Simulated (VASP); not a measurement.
**Mg2SO: single point with r2SCAN**

Crystal: Mg2SO.

```xyz
4
Lattice="3.6272 0.0000 0.0000 -1.8136 3.1412 0.0000 0.0000 0.0000 5.9230" Properties=species:S:1:pos:R:3 pbc="T T T"
O     1.8136    1.0471   -0.0008
S     0.0000    2.0941    2.9415
Mg    1.8136    1.0471    3.9694
Mg    0.0000    2.0941    0.4937
```

```json
{
  "Program": "VASP 6.6.1",
  "Task": "single point",
  "Functional": "r2SCAN",
  "Potentials or basis": "VASP PAW PBE potentials, release 64 (O, S, Mg)",
  "Cutoff": "660 eV",
  "k mesh": "6 × 6 × 4",
  "Occupations": "gaussian, width 0.01 eV",
  "Spin": "no spin polarisation",
  "Dipole correction": "no",
  "Further INCAR settings": "ALGO = Normal; EDIFF = 1e-06; NBANDS = 16"
}
```

```
Pressure               : -0.4 GPa
Largest force          : 0.005 eV/Å
Band gap on the k mesh : 2.13 eV
```

Forces in eV/Å, atoms in the order of the input:
```
O    0.000  0.000 -0.001
S    0.000  0.000 -0.001
Mg   0.000  0.000 -0.003
Mg   0.000  0.000  0.005
```

Levels at points of the mesh, in eV from the valence-band top:
```
           k point  band 4  band 5  band 6  band 7  band 8  band 9  band 10  band 11  band 12  band 13
(0.00, 0.00, 0.00)   -2.19   -2.19   -1.29    0.00    0.00    2.13     6.82     9.12     9.39     9.39
(0.50, 0.00, 0.00)   -3.32   -2.85   -2.51   -1.87   -0.73    5.19     5.72     6.31     7.54     9.42
(0.00, 0.00, 0.50)   -2.89   -2.18   -2.18   -0.01   -0.01    4.06     6.09     7.23     9.40     9.40
(0.50, 0.00, 0.50)   -3.90   -2.46   -2.09   -1.64   -0.82    4.40     5.75     6.97     8.91     9.47
```

It took 2.3 min on 1 thread of Intel Xeon 8259CL, on a shared host, peak memory 0.23 GiB.

Caveat: the PAW data sets were made with another functional, which shifts forces and pressure a little.
